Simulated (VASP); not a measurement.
# Be2Ga (C15 type) (Fd-3m) in VASP: further runs, part 2 of 2

VASP 6.6.1. The steps go on from the part before.

### Step 3. Relaxation of cell and atoms, r2SCAN

Input file POSCAR:

```
Be2Ga
1.0
    0.0000000000      3.1874049184      3.1874049184
    3.1874049184      0.0000000000      3.1874049184
    3.1874049184      3.1874049184      0.0000000000
Ga Be
2 4
Direct
    0.1250000000      0.1250000000      0.1250000000
   -0.1250000000     -0.1250000000     -0.1250000000
    0.5000000000      0.5000000000      0.5000000000
    0.5000000000      0.5000000000      0.0000000000
    0.5000000000      0.0000000000      0.5000000000
    0.0000000000      0.5000000000      0.5000000000
```

Input file INCAR.step1:

```
SYSTEM = Be2Ga
PREC     = Accurate       ! precision mode
ENCUT    = 600            ! plane-wave cutoff, eV
ISMEAR   = -1             ! smearing method
SIGMA    = 0.05           ! smearing width, eV
LREAL    = .FALSE.        ! projectors in reciprocal space
LASPH    = .TRUE.         ! aspherical terms in the spheres
NELM     = 80             ! most SCF steps
GGA      = PE             ! functional
ALGO     = Normal         ! electronic algorithm
EDIFF    = 1E-4           ! SCF threshold, eV
LWAVE    = .TRUE.         ! write WAVECAR
LCHARG   = .FALSE.        ! write CHGCAR
```

Input file INCAR.step2:

```
SYSTEM = Be2Ga
PREC     = Accurate       ! precision mode
ENCUT    = 600            ! plane-wave cutoff, eV
EDIFF    = 1E-7           ! SCF threshold, eV
ISMEAR   = -1             ! smearing method
SIGMA    = 0.05           ! smearing width, eV
LREAL    = .FALSE.        ! projectors in reciprocal space
LASPH    = .TRUE.         ! aspherical terms in the spheres
NELM     = 80             ! most SCF steps
ALGO     = Normal         ! electronic algorithm
ISIF     = 3              ! what is computed and relaxed
LWAVE    = .FALSE.        ! write WAVECAR
LCHARG   = .FALSE.        ! write CHGCAR
METAGGA  = R2SCAN         ! meta-GGA
LMIXTAU  = .TRUE.       
IBRION   = 2              ! ionic algorithm
NSW      = 70             ! ionic steps
EDIFFG   = -0.005         ! ionic threshold
ISTART   = 1
```

Input file KPOINTS:

```
Automatic mesh
0
G
  9 9 9
  0 0 0
```

Potentials or basis: VASP PAW PBE potentials, release 64 (Ga_d, Be).

Launch:

```sh
$ cat potpaw_PBE.64/Ga_d/POTCAR potpaw_PBE.64/Be/POTCAR > POTCAR
$ cp INCAR.step1 INCAR
$ mpirun -np 1 vasp_std > vasp.out
$ cp INCAR.step2 INCAR
$ mpirun -np 1 vasp_std > vasp.out
```

OUTCAR:

```text
SYSTEM = Be2Ga
   PREC = Accurate
   ENCUT = 600
   EDIFF = 1E-7
   ISMEAR = -1
   LREAL = .FALSE.
   LASPH = .TRUE.
   NELM = 80
   ISIF = 3
   METAGGA = R2SCAN
   IBRION = 2
   NSW = 70
   EDIFFG = -0.005
   ISTART = 1

 ion  position               nearest neighbor table
   1  0.125  0.125  0.125-   4 2.64   5 2.64   6 2.64   3 2.64   5 2.64   6 2.64   3 2.64   4 2.64
                             6 2.64   3 2.64   4 2.64   5 2.64   2 2.76   2 2.76   2 2.76   2 2.76
   2  0.875  0.875  0.875-   3 2.64   4 2.64   5 2.64   3 2.64   4 2.64   6 2.64   3 2.64   5 2.64
                             6 2.64   4 2.64   5 2.64   6 2.64   1 2.76   1 2.76   1 2.76   1 2.76
   3  0.500  0.500  0.500-   4 2.25   5 2.25   6 2.25   4 2.25   5 2.25   6 2.25   2 2.64   1 2.64
                             2 2.64   1 2.64   2 2.64   1 2.64
   4  0.500  0.500  0.000-   3 2.25   3 2.25   5 2.25   6 2.25   5 2.25   6 2.25   1 2.64   2 2.64
                             2 2.64   1 2.64   2 2.64   1 2.64
   5  0.500  0.000  0.500-   3 2.25   4 2.25   3 2.25   4 2.25   6 2.25   6 2.25   1 2.64   1 2.64
                             2 2.64   1 2.64   2 2.64   2 2.64
   6  0.000  0.500  0.500-   3 2.25   4 2.25   5 2.25   3 2.25   4 2.25   5 2.25   1 2.64   2 2.64
                             1 2.64   2 2.64   1 2.64   2 2.64

  LATTYP: Found a face centered cubic cell.
 ALAT       =     6.3748098368

  Lattice vectors:

 A1 = (   0.0000000000,   3.1874049184,   3.1874049184)
 A2 = (   3.1874049184,   0.0000000000,   3.1874049184)
 A3 = (   3.1874049184,   3.1874049184,   0.0000000000)

Analysis of symmetry for initial positions (statically):
=====================================================================
 Subroutine PRICEL returns:
 Original cell was already a primitive cell.

 Routine SETGRP: Setting up the symmetry group for a
 face centered cubic supercell.

 Subroutine GETGRP returns: Found 48 space group operations
 (whereof 12 operations were pure point group operations)
 out of a pool of 48 trial point group operations.

The static configuration has the point symmetry D_3d.
 The point group associated with its full space group is O_h .

Analysis of symmetry for dynamics (positions and initial velocities):
=====================================================================
 Subroutine PRICEL returns:
 Original cell was already a primitive cell.

 Routine SETGRP: Setting up the symmetry group for a
 face centered cubic supercell.

 Subroutine GETGRP returns: Found 48 space group operations
 (whereof 12 operations were pure point group operations)
 out of a pool of 48 trial point group operations.

The dynamic configuration has the point symmetry D_3d.
 The point group associated with its full space group is O_h .

 Subroutine INISYM returns: Found 48 space group operations
 (whereof 12 operations are pure point group operations),
 and found     1 'primitive' translations

[... 136 lines left out ...]
  volume of cell :       64.77
 maximum number of plane-waves:      2181
   NGX = 17   NGY = 17   NGZ = 17

--------------------------------------- Ionic step        1  -------------------------------------------

 number of electron      34.0000019 magnetization

 Free energy of the ion-electron system (eV)
  ---------------------------------------------------
  ext. energy  EPLUGINS =         0.00000000
  ---------------------------------------------------
  free energy    TOTEN  =       -38.81773450 eV

  energy without entropy =      -38.80587133  energy(sigma->0) =      -38.81180291

------------------------ aborting loop because EDIFF is reached ----------------------------------------

  FORCE on cell =-STRESS in cart. coord.  units (eV):
  Direction    XX          YY          ZZ          XY          YZ          ZX
  --------------------------------------------------------------------------------------
  -------------------------------------------------------------------------------------
  Total        0.0786675      0.0786675      0.0786675      0.0000000     -0.0000000      0.0000000
  in kB        1.9460970      1.9460970      1.9460970      0.0000000     -0.0000000      0.0000000
  external PRESSURE =       1.9460970 kB  Pullay stress =       0.0000000 kB

 VOLUME and BASIS-vectors are now :
 -----------------------------------------------------------------------------
  energy-cutoff  :      600.00
  volume of cell :       64.77
      direct lattice vectors                 reciprocal lattice vectors
     0.000000000  3.187404918  3.187404918    -0.156867424  0.156867424  0.156867424
     3.187404918  0.000000000  3.187404918     0.156867424 -0.156867424  0.156867424
     3.187404918  3.187404918  0.000000000     0.156867424  0.156867424 -0.156867424

 POSITION                                       TOTAL-FORCE (eV/Angst)
 -----------------------------------------------------------------------------------
      0.79685      0.79685      0.79685        -0.000000      0.000000     -0.000000
      5.57796      5.57796      5.57796         0.000000     -0.000000      0.000000
      3.18740      3.18740      3.18740        -0.000000      0.000000      0.000000
      1.59370      1.59370      3.18740        -0.000000      0.000000      0.000000
      1.59370      3.18740      1.59370        -0.000000      0.000000      0.000000
      3.18740      1.59370      1.59370        -0.000000      0.000000      0.000000
 -----------------------------------------------------------------------------------
    total drift:                                0.000000      0.000000      0.000000

  FREE ENERGIE OF THE ION-ELECTRON SYSTEM (eV)
  ---------------------------------------------------
  free  energy   TOTEN  =       -38.8177345039 eV

  energy  without entropy=      -38.8058713253  energy(sigma->0) =      -38.81180291

--------------------------------------- Ionic step        2  -------------------------------------------

 number of electron      34.0000018 magnetization

 Free energy of the ion-electron system (eV)
  ---------------------------------------------------
  ext. energy  EPLUGINS =         0.00000000
  ---------------------------------------------------
  free energy    TOTEN  =       -38.81777258 eV

  energy without entropy =      -38.80594174  energy(sigma->0) =      -38.81185716

 E-fermi :   7.4015     XC(G=0): -12.2040

 val. band max:        7.3862781535   @ k =  -0.3333   0.3333   0.0000
 cond. band min:       7.4047405914   @ k =   0.1111   0.1111   0.0000
 fundamental gap:      0.0184624378
 Fermi energy:         7.4014942243

 k-point     1 :       0.0000    0.0000    0.0000
  band No.  band energies     occupation
      1      -8.6214      2.00000
      2      -8.6214      2.00000
      3      -8.5973      2.00000
      4      -8.5973      2.00000
      5      -8.5973      2.00000
      6      -8.4062      2.00000
[... 565 lines left out ...]
     20      11.5517      0.00000
     21      12.0798      0.00000

 [... further k-points ...]
[... 5 lines left out ...]
  --------------------------------------------------------------------------------------
  -------------------------------------------------------------------------------------
  Total        0.0012193      0.0012193      0.0012193      0.0000000      0.0000000      0.0000000
  in kB        0.0301070      0.0301070      0.0301070      0.0000000      0.0000000      0.0000000
  external PRESSURE =       0.0301070 kB  Pullay stress =       0.0000000 kB

 VOLUME and BASIS-vectors are now :
 -----------------------------------------------------------------------------
  energy-cutoff  :      600.00
  volume of cell :       64.89
      direct lattice vectors                 reciprocal lattice vectors
     0.000000000  3.189421022  3.189421022    -0.156768265  0.156768265  0.156768265
     3.189421022 -0.000000000  3.189421022     0.156768265 -0.156768265  0.156768265
     3.189421022  3.189421022  0.000000000     0.156768265  0.156768265 -0.156768265

 POSITION                                       TOTAL-FORCE (eV/Angst)
 -----------------------------------------------------------------------------------
      0.79736      0.79736      0.79736         0.000000      0.000000      0.000000
      5.58149      5.58149      5.58149        -0.000000     -0.000000     -0.000000
      3.18942      3.18942      3.18942         0.000000      0.000000     -0.000000
      4.78413      4.78413      3.18942         0.000000      0.000000     -0.000000
      4.78413      3.18942      4.78413        -0.000000      0.000000     -0.000000
      3.18942      1.59471      1.59471        -0.000000      0.000000     -0.000000
 -----------------------------------------------------------------------------------
    total drift:                                0.000000      0.000000      0.000000

  FREE ENERGIE OF THE ION-ELECTRON SYSTEM (eV)
  ---------------------------------------------------
  free  energy   TOTEN  =       -38.8177725843 eV

  energy  without entropy=      -38.8059417445  energy(sigma->0) =      -38.81185716

 reached required accuracy - stopping structural energy minimisation
```

It took 3.8 min on 1 thread of Intel Xeon Platinum 8488C (Sapphire Rapids), shared host; peak memory 0.25 GiB.

Results:

```yaml
Free_energy: -38.8178 eV
Relaxed_volume: 10.81 Å³/atom
Relaxed_cell: a = 4.511 Å, b = 4.511 Å, c = 4.511 Å, α = 60.00°, β = 60.00°, γ = 60.00°
Space_group_after_relaxing_to_0.1_Å: Fd-3m (No. 227)
Energy_gained_by_relaxing: 0.0 meV/atom
Ionic_steps: 2
Pressure_after_relaxing: 0.0 GPa
Band_gap_on_the_k_mesh: zero (bands 17 and 18 overlap by 5.16 eV)
```

Final structure:
```cif
data_structure
_symmetry_space_group_name_H-M 'P 1'
_symmetry_Int_Tables_number 1
_cell_length_a 4.5105
_cell_length_b 4.5105
_cell_length_c 4.5105
_cell_angle_alpha 60.000
_cell_angle_beta 60.000
_cell_angle_gamma 60.000
_cell_volume 64.89
loop_
_atom_site_label
_atom_site_type_symbol
_atom_site_fract_x
_atom_site_fract_y
_atom_site_fract_z
_atom_site_occupancy
Ga1 Ga 0.12500 0.12500 0.12500 1
Ga2 Ga 0.87500 0.87500 0.87500 1
Be1 Be 0.50000 0.50000 0.50000 1
Be2 Be 0.50000 0.50000 0.00000 1
Be3 Be 0.50000 0.00000 0.50000 1
Be4 Be 0.00000 0.50000 0.50000 1
```

Levels at points of the mesh, in eV from the Fermi level:
```
           k point  band 13  band 14  band 15  band 16  band 17  band 18  band 19  band 20  band 21
(0.00, 0.00, 0.00)    -3.32    -3.32    -3.32    -1.04    -1.04    -1.04    -0.89     0.77     0.77
```

Caveat: the PAW data sets were made with another functional, which shifts forces and pressure a little.
